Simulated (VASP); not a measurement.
# Mo (Im-3m) in VASP: single point with revPBE+D3(BJ)

Aim: the single point of Mo with revPBE+D3(BJ).

All numbers are computed with VASP 6.6.1; they aren't measurements. Logs are shortened: lines on timing, memory, paths and dates and some standing lists are left out, and cuts for length are marked.

### Step 1. The cell of the first run

Symmetry: Im-3m, No. 229, cubic system. Conventional cell: a = 3.113 Å, b = 3.113 Å, c = 3.113 Å, α = 90.00°, β = 90.00°, γ = 90.00°. Mo (site symmetry m-3m) has 14 Mo at 2.70 to 3.11 Å within 3.6 Å.

### Step 2. Single point, revPBE+D3(BJ)

INCAR

```
SYSTEM = Mo
PREC = Accurate
ENCUT = 500
EDIFF = 1E-6
ISMEAR = 0
SIGMA = 0.1
LREAL = .False.
LASPH = .True.
NELM = 120
ALGO = Normal
ISIF = 2
LWAVE = .False.
LCHARG = .False.
GGA = RE
IVDW = 12
NBANDS = 13
GGA_COMPAT = .False.
```

KPOINTS

```
Automatic mesh
0
Gamma
  18 18 18
  0 0 0
```

POSCAR

```
Mo
1.0
   -1.5566728330      1.5566728330      1.5566728330
    1.5566728330     -1.5566728330      1.5566728330
    1.5566728330      1.5566728330     -1.5566728330
Mo
1
Direct
    0.0000000000      0.0000000000      0.0000000000
```

Potentials or basis: VASP PAW PBE potentials, release 64 (Mo_sv).

Started as:

```sh
$ cat potpaw_PBE.64/Mo_sv/POTCAR > POTCAR
$ mpirun -np 1 vasp_std > vasp.out
```

OUTCAR:

```text
SYSTEM = Mo
   PREC = Accurate
   ENCUT = 500
   EDIFF = 1E-6
   ISMEAR = 0
   LREAL = .False.
   LASPH = .True.
   NELM = 120
   ISIF = 2
   GGA = RE
   IVDW = 12
 IVDW          = 12

 ion  position               nearest neighbor table
   1  0.000  0.000  0.000-

  LATTYP: Found a body centered cubic cell.
 ALAT       =     3.1133456660

  Lattice vectors:

 A1 = (  -1.5566728330,   1.5566728330,   1.5566728330)
 A2 = (   1.5566728330,  -1.5566728330,   1.5566728330)
 A3 = (   1.5566728330,   1.5566728330,  -1.5566728330)

Analysis of symmetry for initial positions (statically):
=====================================================================
 Subroutine PRICEL returns:
 Original cell was already a primitive cell.

 Routine SETGRP: Setting up the symmetry group for a
 body centered cubic supercell.

 Subroutine GETGRP returns: Found 48 space group operations
 (whereof 48 operations were pure point group operations)
 out of a pool of 48 trial point group operations.

The static configuration has the point symmetry O_h .

Analysis of symmetry for dynamics (positions and initial velocities):
=====================================================================
 Subroutine PRICEL returns:
 Original cell was already a primitive cell.

 Routine SETGRP: Setting up the symmetry group for a
 body centered cubic supercell.

 Subroutine GETGRP returns: Found 48 space group operations
 (whereof 48 operations were pure point group operations)
 out of a pool of 48 trial point group operations.

The dynamic configuration has the point symmetry O_h .

 Subroutine INISYM returns: Found 48 space group operations
 (whereof 48 operations are pure point group operations),
 and found     1 'primitive' translations

----------------------------------------------------------------------------------------

                                     Primitive cell

  volume of cell :      15.0887

  direct lattice vectors                    reciprocal lattice vectors
    -1.556672833  1.556672833  1.556672833     0.000000000  0.321197871  0.321197871
     1.556672833 -1.556672833  1.556672833     0.321197871  0.000000000  0.321197871
     1.556672833  1.556672833 -1.556672833     0.321197871  0.321197871  0.000000000

  length of vectors
     2.696236438  2.696236438  2.696236438     0.454242386  0.454242386  0.454242386

  position of ions in fractional coordinates (direct lattice)
     0.000000000  0.000000000  0.000000000

  ion indices of the primitive-cell ions
   primitive index   ion index
[... 82 lines left out ...]
   TEBEG  =    0.0;   TEEND  =   0.0 temperature during run
   PSTRESS=    0.0 pullay stress
   NELECT =      14.0000    total number of electrons
   NUPDOWN=      -1.0000    fix difference up-down
   EMIN   =  10.00;   EMAX   =-10.00  energy-range for DOS
   EFERMI =   0.00;   METHOD = LEGACY
   ISMEAR =     0;   SIGMA  =   0.10  broadening in eV -4-tet -1-fermi 0-gaus
   EFERMI_NEDOS =   21; number of points for ismear=-14 and -15
   IALGO  =     38    algorithm
   IMIX   =      4    mixing-type and parameters
     AMIX     =   0.40;   BMIX     =  1.00
     AMIX_MAG =   1.60;   BMIX_MAG =  1.00
  volume/ion in A,a.u.               =      15.09       101.82
  Fermi-wavevector in a.u.,A,eV,Ry     =   1.596737  3.017396 34.689010  2.549570
  Thomas-Fermi vector in A             =   2.694453
   LORBIT       =      0    0 simple, 1 ext, 2 COOP (PROOUT), +10 PAW based schemes
   GGA     = RE    functional components
   LHFCALC =     F    Hartree Fock is set to
   AEXX    =    0.0000 exact exchange contribution
   IVDW    =    12    specifies the selected vdW correction
   LEPSILON=     F    determine dielectric tensor
   LRPA    =     F    only Hartree local field effects (RPA)
 non-spin polarized calculation
 Gauss-broadening in eV      SIGMA  =   0.10
  energy-cutoff  :      500.00
  volume of cell :       15.09
 maximum number of plane-waves:       395
   NGX =  9   NGY =  9   NGZ =  9

 number of electron      13.9999997 magnetization

 Free energy of the ion-electron system (eV)
  ---------------------------------------------------
  ext. energy  EPLUGINS =         0.00000000
  ---------------------------------------------------
  free energy    TOTEN  =       -10.44034549 eV

  energy without entropy =      -10.43820551  energy(sigma->0) =      -10.43927550

 E-fermi :  13.2501     XC(G=0): -13.5453

 val. band max:       13.2381424012   @ k =  -0.3889   0.4444   0.2778
 cond. band min:      13.2874030493   @ k =   0.3889   0.1111   0.0000
 fundamental gap:      0.0492606481
 Fermi energy:        13.2501314087

 k-point     1 :       0.0000    0.0000    0.0000
  band No.  band energies     occupation
      1     -48.0778      2.00000
      2     -21.2580      2.00000
      3     -21.2580      2.00000
      4     -21.2580      2.00000
      5       5.8857      2.00000
      6      11.7871      2.00000
      7      11.7871      2.00000
      8      11.7871      2.00000
      9      14.9506      0.00000
     10      14.9506      0.00000
     11      28.0993      0.00000
     12      28.0993      0.00000
     13      28.0993      0.00000
[... 354 lines left out ...]
  band No.  band energies     occupation
      1     -47.7727      2.00000
      2     -22.7233      2.00000
      3     -21.7974      2.00000
      4     -21.3402      2.00000
      5       8.1206      2.00000
      6       9.8173      2.00000
      7      13.2874      0.59812
      8      14.8618      0.00000
      9      16.0698      0.00000
     10      18.8748      0.00000
     11      25.4223      0.00000
     12      26.1902      0.00000
     13      30.7269      0.00000

 [... further k-points ...]

------------------------ aborting loop because EDIFF is reached ----------------------------------------

 Edisp (eV)   -1.38328

 E8    (eV) :    -1.0017

  FORCE on cell =-STRESS in cart. coord.  units (eV):
  Direction    XX          YY          ZZ          XY          YZ          ZX
  --------------------------------------------------------------------------------------
  -------------------------------------------------------------------------------------
  Total       0.06131     0.06131     0.06131     0.00000     0.00000     0.00000
  in kB       6.51025     6.51025     6.51025     0.00000     0.00000     0.00000
  external pressure =        6.51 kB  Pullay stress =        0.00 kB

 VOLUME and BASIS-vectors are now :
 -----------------------------------------------------------------------------
  energy-cutoff  :      500.00
  volume of cell :       15.09
      direct lattice vectors                 reciprocal lattice vectors
    -1.556672833  1.556672833  1.556672833     0.000000000  0.321197871  0.321197871
     1.556672833 -1.556672833  1.556672833     0.321197871  0.000000000  0.321197871
     1.556672833  1.556672833 -1.556672833     0.321197871  0.321197871  0.000000000

 POSITION                                       TOTAL-FORCE (eV/Angst)
 -----------------------------------------------------------------------------------
      0.00000      0.00000      0.00000        -0.000000     -0.000000      0.000000
 -----------------------------------------------------------------------------------
    total drift:                                0.000000      0.000000      0.000000

  FREE ENERGIE OF THE ION-ELECTRON SYSTEM (eV)
  ---------------------------------------------------
  free  energy   TOTEN  =       -11.8236304808 eV

  energy  without entropy=      -11.8214905010  energy(sigma->0) =      -11.82256049
```

OSZICAR:

```text
N       E                     dE             d eps       ncg     rms          rms(c)
DAV:   1     0.906382026534E+02    0.90638E+02   -0.79047E+03  5123   0.108E+03
DAV:   2    -0.992106518882E+01   -0.10056E+03   -0.96934E+02  5795   0.308E+02
DAV:   3    -0.110300975322E+02   -0.11090E+01   -0.11057E+01  5660   0.322E+01
DAV:   4    -0.110325121428E+02   -0.24146E-02   -0.24146E-02  5720   0.184E+00
DAV:   5    -0.110325272638E+02   -0.15121E-04   -0.15121E-04  5750   0.128E-01    0.156E+01
DAV:   6    -0.105186904537E+02    0.51384E+00   -0.63511E-01  5195   0.994E+00    0.464E+00
DAV:   7    -0.104431443445E+02    0.75546E-01   -0.14596E-01  5605   0.458E+00    0.865E-01
DAV:   8    -0.104402504006E+02    0.28939E-02   -0.40050E-03  5235   0.801E-01    0.172E-01
DAV:   9    -0.104403364268E+02   -0.86026E-04   -0.83358E-05  5965   0.114E-01    0.833E-02
DAV:  10    -0.104403447281E+02   -0.83013E-05   -0.15893E-05  5245   0.485E-02    0.687E-03
DAV:  11    -0.104403454884E+02   -0.76026E-06   -0.11248E-07  3065   0.388E-03
   1 F= -.11823630E+02 E0= -.11822560E+02  d E =-.213998E-02
```

Wall time 15 s (1 thread of Intel Xeon 8481C, shared host); peak memory 0.16 GiB.

What came out:

```yaml
Free_energy: -11.8236 eV
Pressure: 0.7 GPa
Band_gap_on_the_k_mesh: zero (bands 7 and 8 overlap by 5.61 eV)
Dispersion_energy_per_atom: -1.383 eV
```

Caveat: the dispersion term is far too large for a dense solid, which distorts pressure and volume; the PAW data sets were made with another functional, which shifts forces and pressure a little.

The gap in the log of VASP goes by the Fermi energy; the results here count the filled bands.